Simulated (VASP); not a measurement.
A run of VASP 6.6.1 is set up as follows.

The input INCAR:

```
SYSTEM = Al
PREC     = Accurate       ! precision mode
ENCUT    = 400            ! plane-wave cutoff, eV
EDIFF    = 1E-6           ! SCF threshold, eV
ISMEAR   = -1             ! smearing method
SIGMA    = 0.1            ! smearing width, eV
LREAL    = .False.        ! projectors in reciprocal space
LASPH    = .True.         ! aspherical terms in the spheres
NELM     = 120            ! most SCF steps
ALGO     = Normal         ! electronic algorithm
ISIF     = 2              ! what is computed and relaxed
LWAVE    = .False.        ! write WAVECAR
LCHARG   = .False.        ! write CHGCAR
GGA      = PE             ! functional
NBANDS   = 42             ! bands
GGA_COMPAT= .False.      
NELMDL   = -8
```

KPOINTS

```
regular mesh
0
Gamma
  1 2 1
  0 0 0
```

File POSCAR:

```
Al
1.0
   12.1500000000      0.0000000000      0.0000000000
    0.0000000000      5.7275650000      0.0000000000
    0.0000000000      0.0000000000     14.8637820000
Al
18
Direct
    0.0000000000      0.0000000000      0.0672776283
    0.3333333333      0.0000000000      0.0672776283
    0.6666666667      0.0000000000      0.0672776283
    0.0000000000      0.5000030554      0.0672776283
    0.3333333333      0.5000030554      0.0672776283
    0.6666666667      0.5000030554      0.0672776283
    0.1588312757      0.2219791482      0.1483000760
    0.4613251029      0.2300803221      0.2882039040
    0.8203786008      0.2790889322      0.1500896609
    0.1563292181      0.7314452128      0.1570932620
    0.4594238683      0.7686512506      0.2212222973
    0.8273662551      0.8007067576      0.1884513645
    0.0052757202     -0.0016586455      0.2927922382
    0.2782633745     -0.0265557877      0.2732211761
    0.6491934156     -0.0463373179      0.2905317099
   -0.0324444444      0.4447788895      0.2950729498
    0.2654156379      0.4696585722      0.3126795051
    0.6622551440      0.4612082098      0.2866026964
```

Potentials or basis: VASP PAW PBE potentials, release 64 (Al).

The run is started by

```console
$ cat potpaw_PBE.64/Al/POTCAR > POTCAR
$ mpirun -np 1 vasp_std > vasp.out
```

(1) What does it give for the largest force?

(2) Predict the band gap on the k mesh.

Results:

(1) 0.979 eV/Å.

(2) zero (bands 27 and 28 overlap by 0.73 eV).

Caveat: the k points lie up to 0.55 Å⁻¹ apart, too coarse for converged energies and pressures of a metal; the atoms stand as in a frame of molecular dynamics; there is no dipole correction, which matters where the two faces differ.

Run time: the PBE single point behind this (18 atoms in its input) needed 2.2 min of wall time on one MPI rank of Intel Xeon 8481C. The host was shared with other jobs.
